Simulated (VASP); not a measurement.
# Ti3Se (I4/mmm) in VASP: relaxation of cell and atoms with PBE

Aim: the relaxation of cell and atoms of Ti3Se with PBE.

Program: VASP 6.6.1. These are calculated values, not measurements. Logs are shortened: lines on timing, memory, paths and dates and some standing lists are left out, and cuts for length are marked.

**1. The cell of the first run**

The structure is tetragonal, space group I4/mmm (No. 139). Conventional cell: a = 3.982 Å, b = 3.982 Å, c = 8.896 Å, α = 90.00°, β = 90.00°, γ = 90.00°. Within 3.7 Å of Ti (site symmetry 4/mmm) lie 4 Se at 2.82 Å and 8 Ti at 2.99 Å. Ti (site symmetry -4m2) has 8 Ti at 2.82 to 2.99 Å and 4 Se at 2.99 Å within 3.7 Å. Within 3.7 Å of Se (site symmetry 4/mmm) lie 12 Ti at 2.82 to 2.99 Å.

**2. Relaxation of cell and atoms, PBE, collinear spin**

INCAR

```
SYSTEM = Ti3Se
  PREC = Accurate
  ENCUT = 600
  EDIFF = 1E-6
  ISMEAR = 0
  SIGMA = 0.1
  LREAL = .FALSE.
  LASPH = .TRUE.
  NELM = 150
  ALGO = Normal
  ISIF = 3
  LWAVE = .FALSE.
  LCHARG = .FALSE.
  ISPIN = 2
  MAGMOM = 0.48 0.21 0.21 0
  LORBIT = 11
  LMAXMIX = 4
  GGA = PE
  IBRION = 2
  NSW = 90
  EDIFFG = -0.04
```

KPOINTS

```
regular mesh
0
G
  6 6 6
  0 0 0
```

POSCAR

```
Ti3Se
1.0
   -1.9912341979      1.9912341979      4.4479517147
    1.9912341979     -1.9912341979      4.4479517147
    1.9912341979      1.9912341979     -4.4479517147
Ti Se
3 1
Direct
    0.5000000000      0.5000000000      0.0000000000
    0.2500000000      0.7500000000      0.5000000000
    0.7500000000      0.2500000000      0.5000000000
    0.0000000000      0.0000000000      0.0000000000
```

Potentials or basis: VASP PAW PBE potentials, release 64 (Ti_sv, Se).

Started as:

```sh
> cat potpaw_PBE.64/Ti_sv/POTCAR potpaw_PBE.64/Se/POTCAR > POTCAR
> mpirun -np 1 vasp_std > vasp.out
```

OUTCAR:

```text
SYSTEM = Ti3Se
   PREC = Accurate
   ENCUT = 600
   EDIFF = 1E-6
   ISMEAR = 0
   LREAL = .FALSE.
   LASPH = .TRUE.
   NELM = 150
   ISIF = 3
   ISPIN = 2
   LORBIT = 11
   GGA = PE
   IBRION = 2
   NSW = 90
   EDIFFG = -0.04

 ion  position               nearest neighbor table
   1  0.500  0.500  0.000-   4 2.82   4 2.82   4 2.82   4 2.82
   2  0.250  0.750  0.500-   3 2.82   3 2.82   3 2.82   3 2.82
   3  0.750  0.250  0.500-   2 2.82   2 2.82   2 2.82   2 2.82
   4  0.000  0.000  0.000-   1 2.82   1 2.82   1 2.82   1 2.82

  LATTYP: Found a body centered tetragonal cell.
 ALAT       =     3.9824683958
 C/A-ratio  =     2.2337662337

  Lattice vectors:

 A1 = (  -1.9912341979,   1.9912341979,   4.4479517147)
 A2 = (   1.9912341979,  -1.9912341979,   4.4479517147)
 A3 = (   1.9912341979,   1.9912341979,  -4.4479517147)

Analysis of symmetry for initial positions (statically):
=====================================================================
 Subroutine PRICEL returns:
 Original cell was already a primitive cell.

 Routine SETGRP: Setting up the symmetry group for a
 body centered tetragonal supercell.

 Subroutine GETGRP returns: Found 16 space group operations
 (whereof 16 operations were pure point group operations)
 out of a pool of 16 trial point group operations.

The static configuration has the point symmetry D_4h.

Analysis of symmetry for dynamics (positions and initial velocities):
=====================================================================
 Subroutine PRICEL returns:
 Original cell was already a primitive cell.

 Routine SETGRP: Setting up the symmetry group for a
 body centered tetragonal supercell.

 Subroutine GETGRP returns: Found 16 space group operations
 (whereof 16 operations were pure point group operations)
 out of a pool of 16 trial point group operations.

The dynamic configuration has the point symmetry D_4h.

Analysis of structural, dynamic, and magnetic symmetry:
=====================================================================
 Subroutine PRICEL returns:
 Original cell was already a primitive cell.

 Routine SETGRP: Setting up the symmetry group for a
 body centered tetragonal supercell.

 Subroutine GETGRP returns: Found 16 space group operations
 (whereof 16 operations were pure point group operations)
 out of a pool of 16 trial point group operations.

The overall configuration has the point symmetry D_4h.

 Subroutine INISYM returns: Found 16 space group operations
 (whereof 16 operations are pure point group operations),
 and found     1 'primitive' translations

----------------------------------------------------------------------------------------

                                     Primitive cell

  volume of cell :      70.5448

  direct lattice vectors                    reciprocal lattice vectors
    -1.991234198  1.991234198  4.447951715     0.000000000  0.251100549  0.112411292
     1.991234198 -1.991234198  4.447951715     0.251100549  0.000000000  0.112411292
     1.991234198  1.991234198 -4.447951715     0.251100549  0.251100549  0.000000000

  length of vectors
     5.264437455  5.264437455  5.264437455     0.275114130  0.275114130  0.355109802

  position of ions in fractional coordinates (direct lattice)
     0.500000000  0.500000000  0.000000000
     0.250000000  0.750000000  0.500000000
     0.750000000  0.250000000  0.500000000
     0.000000000  0.000000000  0.000000000

  ion indices of the primitive-cell ions
   primitive index   ion index
                 1           1
                 2           2
                 3           3
                 4           4

----------------------------------------------------------------------------------------

 KPOINTS: regular mesh

Automatic generation of k-mesh.
 Grid dimensions read from file:
 generate k-points for:    6    6    6

 Generating k-lattice:

  Cartesian coordinates                     Fractional coordinates (reciprocal lattice)
     0.000000000  0.041850091  0.018735215     0.166666667  0.000000000 -0.000000000
     0.041850091  0.000000000  0.018735215     0.000000000  0.166666667 -0.000000000
     0.041850091  0.041850091  0.000000000     0.000000000  0.000000000  0.166666667

  Length of vectors
     0.045852355  0.045852355  0.059184967

  Shift w.r.t. Gamma in fractional coordinates (k-lattice)
     0.000000000  0.000000000  0.000000000

 Subroutine IBZKPT returns following result:
 ===========================================

 Found     30 irreducible k-points:

 Following reciprocal coordinates:
            Coordinates               Weight
  0.000000  0.000000  0.000000      1.000000
  0.166667 -0.000000  0.000000      8.000000
  0.333333  0.000000 -0.000000      8.000000
  0.500000  0.000000  0.000000      4.000000
  0.166667  0.166667  0.000000      8.000000
  0.333333  0.166667  0.000000     16.000000
[... 16 lines left out ...]
 -0.333333 -0.333333  0.166667      8.000000
 -0.166667 -0.333333  0.166667      8.000000
 [... further k-points ...]
   k-points           NKPTS =     30   k-points in BZ     NKDIM =     30   number of bands    NBANDS=     25
   number of dos      NEDOS =    301   number of ions     NIONS =      4
   total plane-waves  NPLWV =  74088
   dimension x,y,z NGX =    42 NGY =   42 NGZ =   42
   dimension x,y,z NGXF=    84 NGYF=   84 NGZF=   84
   ions per type =               3   1
   NGX,Y,Z   is equivalent  to a cutoff of  13.26, 13.26, 13.26 a.u.
   NGXF,Y,Z  is equivalent  to a cutoff of  26.53, 26.53, 26.53 a.u.
 SYSTEM =  Ti3Se
   PREC   = accura    normal or accurate (medium, high low for compatibility)
   ISTART =      0    job   : 0-new  1-cont  2-samecut
   ICHARG =      2    charge: 1-file 2-atom 10-const
   ISPIN  =      2    spin polarized calculation?
   LNONCOLLINEAR =      F non collinear calculations
   LSORBIT =      F    spin-orbit coupling
   LASPH  =      T    aspherical Exc in radial PAW
   ENCUT  =  600.0 eV  44.10 Ry    6.64 a.u.  10.51 10.51 10.51*2*pi/ulx,y,z
   NELM   =    150;   NELMIN=  2; NELMDL= -5     # of ELM steps
   EDIFF  = 0.1E-05   stopping-criterion for ELM
   LREAL  =      F    real-space projection
   EDIFFG = -.4E-01   stopping-criterion for IOM
   NSW    =     90    number of steps for IOM
   IBRION =      2    ionic relax: 0-MD 1-quasi-New 2-CG
   NFREE  =      1    steps in history (QN), initial steepest desc. (CG)
   ISIF   =      3    stress and relaxation
   ISYM   =      2    0-nonsym 1-usesym 2-fastsym
   POTIM  = 0.5000    time-step for ionic-motion
   TEBEG  =    0.0;   TEEND  =   0.0 temperature during run
   PSTRESS=    0.0 pullay stress
   NELECT =      42.0000    total number of electrons
   NUPDOWN=      -1.0000    fix difference up-down
   EMIN   =  10.00;   EMAX   =-10.00  energy-range for DOS
   EFERMI =   0.00;   METHOD = LEGACY
   ISMEAR =     0;   SIGMA  =   0.10  broadening in eV -4-tet -1-fermi 0-gaus
   EFERMI_NEDOS =   21; number of points for ismear=-14 and -15
   IALGO  =     38    algorithm
   IMIX   =      4    mixing-type and parameters
     AMIX     =   0.40;   BMIX     =  1.00
     AMIX_MAG =   1.60;   BMIX_MAG =  1.00
  volume/ion in A,a.u.               =      17.64       119.01
  Fermi-wavevector in a.u.,A,eV,Ry     =   1.377219  2.602567 25.806609  1.896732
  Thomas-Fermi vector in A             =   2.502392
   LORBIT       =     11    0 simple, 1 ext, 2 COOP (PROOUT), +10 PAW based schemes
   GGA     = PE    functional components
   LHFCALC =     F    Hartree Fock is set to
   AEXX    =    0.0000 exact exchange contribution
   IVDW    =     0    specifies the selected vdW correction
   LEPSILON=     F    determine dielectric tensor
   LRPA    =     F    only Hartree local field effects (RPA)
 conjugate gradient relaxation of ions
 spin polarized calculation
 Gauss-broadening in eV      SIGMA  =   0.10
  energy-cutoff  :      600.00
  volume of cell :       70.54
 maximum number of plane-waves:      2393
   NGX = 21   NGY = 21   NGZ = 21

--------------------------------------- Ionic step        1  -------------------------------------------

 number of electron      41.9999998 magnetization       1.0791090

 Free energy of the ion-electron system (eV)
  ---------------------------------------------------
  ext. energy  EPLUGINS =         0.00000000
  ---------------------------------------------------
  free energy    TOTEN  =       -28.06084318 eV

  energy without entropy =      -28.03465705  energy(sigma->0) =      -28.04775012

------------------------ aborting loop because EDIFF is reached ----------------------------------------

  FORCE on cell =-STRESS in cart. coord.  units (eV):
  Direction    XX          YY          ZZ          XY          YZ          ZX
  --------------------------------------------------------------------------------------
  -------------------------------------------------------------------------------------
  Total       -3.3802932     -3.3802932     -2.8869158      0.0000000     -0.0000000     -0.0000000
  in kB      -76.7715343    -76.7715343    -65.5661928      0.0000000     -0.0000000     -0.0000000
  external PRESSURE =     -73.0364205 kB  Pullay stress =       0.0000000 kB
[... 175 lines left out ...]
  energy  without entropy=      -28.1693560673  energy(sigma->0) =      -28.18341950

--------------------------------------- Ionic step        6  -------------------------------------------

 number of electron      41.9999996 magnetization       0.9529391

 Free energy of the ion-electron system (eV)
  ---------------------------------------------------
  ext. energy  EPLUGINS =         0.00000000
  ---------------------------------------------------
  free energy    TOTEN  =       -28.19877920 eV

  energy without entropy =      -28.17066751  energy(sigma->0) =      -28.18472335

 E-fermi :   9.4236     XC(G=0): -11.7337

 val. band max:        9.4212895985   @ k =   0.5000   0.5000   0.3333
 cond. band min:       9.4273336079   @ k =   0.0000   0.0000   0.0000
 fundamental gap:      0.0060440094
 Fermi energy:         9.4236061239

 spin component 1

 k-point     1 :       0.0000    0.0000    0.0000
  band No.  band energies     occupation
      1     -47.4901      1.00000
      2     -47.3586      1.00000
      3     -47.2184      1.00000
      4     -23.9576      1.00000
      5     -23.9119      1.00000
      6     -23.9119      1.00000
[... 661 lines left out ...]
     24      10.2120      0.00000
     25      10.8630      0.00000

 [... further k-points ...]

 spin component 2

 k-point     1 :       0.0000    0.0000    0.0000
  band No.  band energies     occupation
      1     -47.2461      1.00000
      2     -47.1272      1.00000
      3     -47.0318      1.00000
      4     -23.7036      1.00000
      5     -23.6502      1.00000
      6     -23.6502      1.00000
[... 694 lines left out ...]
  FREE ENERGIE OF THE ION-ELECTRON SYSTEM (eV)
  ---------------------------------------------------
  free  energy   TOTEN  =       -28.1987791958 eV

  energy  without entropy=      -28.1706675075  energy(sigma->0) =      -28.18472335

 reached required accuracy - stopping structural energy minimisation

 total charge

# of ion       s       p       d       tot
------------------------------------------
    1        2.191   6.109   2.029  10.328
    2        2.220   6.100   2.023  10.343
    3        2.220   6.100   2.023  10.343
    4        1.423   2.319   0.111   3.852
--------------------------------------------------
tot          8.054  20.628   6.185  34.867

 magnetization (x)

# of ion       s       p       d       tot
------------------------------------------
    1        0.006   0.006   0.308   0.320
    2        0.001   0.009   0.196   0.206
    3        0.001   0.009   0.196   0.206
    4        0.002  -0.015   0.007  -0.006
--------------------------------------------------
tot          0.011   0.009   0.707   0.726
```

It took 24 min on 1 thread of AMD EPYC (Zen 3), shared host; peak memory 0.34 GiB.

What came out:

```
Free energy                                           : -28.1988 eV
Relaxed volume                                        : 16.24 Å³/atom
Relaxed cell                                          : a = 5.161 Å, b = 5.161 Å, c = 5.161 Å, α = 136.22°, β = 136.22°, γ = 63.64°
Space group after relaxing (to 0.1 Å)                 : I4/mmm (No. 139)
Energy gained by relaxing                             : 34.5 meV/atom
Ionic steps                                           : 6
Pressure after relaxing                               : 0.2 GPa
Net moment                                            : 0.95 μB per cell
Site moments                                          : Ti +0.32, +0.21 (each value once); Se -0.01 μB
Valence electrons inside the program's atomic spheres : Ti 10.33, 10.34 (each value once); Se 3.85
```

Step by step:
```csv
step,energy change (eV),largest force (eV/Å),pressure (GPa),volume (Å³)
1,0.0000,0.0000,-7.30,70.54
2,-0.1029,0.0000,4.49,62.65
3,-0.1354,0.0000,0.01,65.06
4,-0.1354,0.0000,0.18,64.96
5,-0.1366,0.0000,0.21,64.96
6,-0.1379,0.0000,0.22,64.95
```

Final structure:
```yaml
crystal:
  lattice:
    - [-1.92430, 1.92430, 4.38531]
    - [1.92430, -1.92430, 4.38531]
    - [1.92430, 1.92430, -4.38531]
  atoms:
    - { symbol: Ti, position: [0.50000, 0.50000, 0.00000] }
    - { symbol: Ti, position: [0.25000, 0.75000, 0.50000] }
    - { symbol: Ti, position: [0.75000, 0.25000, 0.50000] }
    - { symbol: Se, position: [0.00000, 0.00000, 0.00000] }
```

Caveat: a moment this small can come from the mesh or the smearing.
